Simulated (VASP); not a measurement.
Wanted: the native input for a VASP 6.6.1 run.

| Quantity | Value |
| --- | --- |
| Task | single point |
| Functional | PBE |
| Potentials or basis | VASP PAW PBE potentials, release 64 (Sn_d, C) |
| Cutoff | 600 eV |
| k mesh | 3 × 3 × 3 |
| Occupations | gaussian, width 0.2 eV |
| Spin | no spin polarisation |
| Dipole correction | no |
| Further INCAR settings | ALGO = Normal; EDIFF = 1e-06; NBANDS = 38 |

The structure of Sn4C lies in POSCAR:

```
Sn4C
1.0
    4.9200000000      0.0000000000      0.0000000000
    0.0000000000      4.9200000000      0.0000000000
    0.0000000000      0.0000000000      4.9200000000
Sn C
4 1
Direct
    0.0000000000      0.5000000000      0.5000000000
    0.5000000000      0.0000000000      0.5000000000
    0.5000000000      0.5000000000      0.0000000000
    0.0000000000      0.0000000000      0.0000000000
    0.5000000000      0.5000000000      0.5000000000
```

One way to write it, as run:

INCAR

```
PREC = Accurate ; ENCUT = 600
EDIFF = 1E-6 ; ISMEAR = 0
SIGMA = 0.2 ; LREAL = False
LASPH = True ; NELM = 120
ALGO = Normal ; ISIF = 2
LWAVE = False ; LCHARG = False
GGA = PE ; NBANDS = 38
GGA_COMPAT = False
```

KPOINTS

```
Automatic mesh
0
Gamma
  3 3 3
```

Potentials or basis: VASP PAW PBE potentials, release 64 (Sn_d, C).

The run is started by

```sh
$ cat potpaw_PBE.64/Sn_d/POTCAR potpaw_PBE.64/C/POTCAR > POTCAR
$ mpirun -np 1 vasp_std > vasp.out
```

Results of the run:

* Pressure: -0.1 GPa
* Band gap on the k mesh: zero (bands 30 and 31 overlap by 0.52 eV)

Caveat: the k points lie up to 0.43 Å⁻¹ apart, too coarse for converged energies and pressures of a metal; semilocal functionals underestimate gaps, and a narrow one can read as zero; spin-orbit coupling is left out, which moves the levels of the heavy elements.

It took 21 s on 1 thread of Intel(R) Xeon(R) Processor (Emerald Rapids), with other jobs on the host, peak memory 0.24 GiB.
